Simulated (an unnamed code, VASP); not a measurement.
## Eu in VASP and in the unnamed code

Contents of INCAR:

```
ALGO = Normal
EDIFF = 1E-6
ENCUT = 600
GGA = PE
GGA_COMPAT = F
ISIF = 2
ISMEAR = 0
ISPIN = 2
LASPH = T
LCHARG = F
LMAXMIX = 6
LORBIT = 11
LREAL = F
LWAVE = F
MAGMOM = 7.87
NBANDS = 18
NELM = 200
PREC = Accurate
SIGMA = 0.05
```

KPOINTS

```
k-points
0
Gamma
  6 6 6
```

Contents of POSCAR:

```
Eu
1.0
    0.0000000000      2.7651052528      2.7651052528
    2.7651052528      0.0000000000      2.7651052528
    2.7651052528      2.7651052528      0.0000000000
Eu
1
Direct
    0.0000000000      0.0000000000      0.0000000000
```

Input for the unnamed code:

```yaml
crystal:
  lattice:
    - [0.0, 2.7651052528, 2.7651052528]
    - [2.7651052528, 0.0, 2.7651052528]
    - [2.7651052528, 2.7651052528, 0.0]
  atoms:
    - { symbol: Eu, position: [0.0, 0.0, 0.0], spin: 7.87 }
basis:
  ecutwfc: 600
  ecutrho_ratio: 5
kpoints:
  mp_grid: { grid: [6, 6, 6] }
hamiltonian:
  xc: pbe
scf:
  occupations: { method: gaussian, width: 0.05 }
output:
  forces: true
  stress: true
  eigenvalues: true
  populations: true
magnetization:
  spin_polarized: true
```

Alike in both runs: task single point; functional PBE; k mesh 6 × 6 × 6; occupations gaussian, width 0.05 eV; collinear spin.

|  | VASP | unnamed code |
| --- | --- | --- |
| version | VASP 6.6.1 | unnamed code |
| potentials or method | VASP PAW PBE potentials, release 64 (Eu) | scalar-relativistic, plane waves, PAW |
| plane-wave cutoff (eV) | 600 | 600 |
| valence electrons in the cell | 17 | 17 |

```tsv
	VASP	unnamed code	unnamed code less VASP
gap on the k mesh at the Fermi level (eV)	none	none	-
pressure (GPa)	-0.2	0.0	+0.22
net moment per atom (μB)	7.44	7.44	+0.002
size of the moment on the site where the two differ most (μB)	6.71	7.14	+0.431
```

Site moments also hang on the region over which each program counts them. A gap of «none» marks a metal or a gap that the smearing closes. The unnamed code's warnings: given moment on shells.

Spin-orbit coupling is off throughout.
